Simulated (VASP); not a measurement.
## ZnO: single point with LDA

ZnO, a slab with vacuum:

```xyz
2
Lattice="3.2840 0.0000 0.0000 -1.6420 2.8440 0.0000 0.0000 0.0000 28.0000" Properties=species:S:1:pos:R:3 pbc="T T T"
Zn    0.0000    1.8960   14.0000
O     1.6420    0.9480   14.0000
```

```json
{
 "Program": "VASP 6.6.1",
 "Task": "single point",
 "Functional": "LDA",
 "Potentials or basis": "VASP PAW LDA potentials, release 64 (Zn, O)",
 "Cutoff": "520 eV",
 "k mesh": "12 × 12 × 1",
 "Occupations": "gaussian, width 0.02 eV",
 "Spin": "no spin polarisation",
 "Dipole correction": "yes",
 "Further INCAR settings": "ALGO = Normal; EDIFF = 1e-06; NBANDS = 16; NELMDL = -8"
}
```

```yaml
Band_gap_on_the_k_mesh: 1.67 eV
```

Levels at points of the mesh, in eV from the valence-band top:
```tsv
k point	band 7	band 8	band 9	band 10	band 11	band 12
(0.00, 0.00, 0.00)	-2.47	0.00	0.00	1.67	4.78	5.60
(0.50, 0.00, 0.00)	-3.77	-1.86	-0.84	6.01	6.22	7.74
```

Wall time 99 s on 1 thread of Intel(R) Xeon(R) Processor (Emerald Rapids) (shared host), peak memory 0.3 GiB.
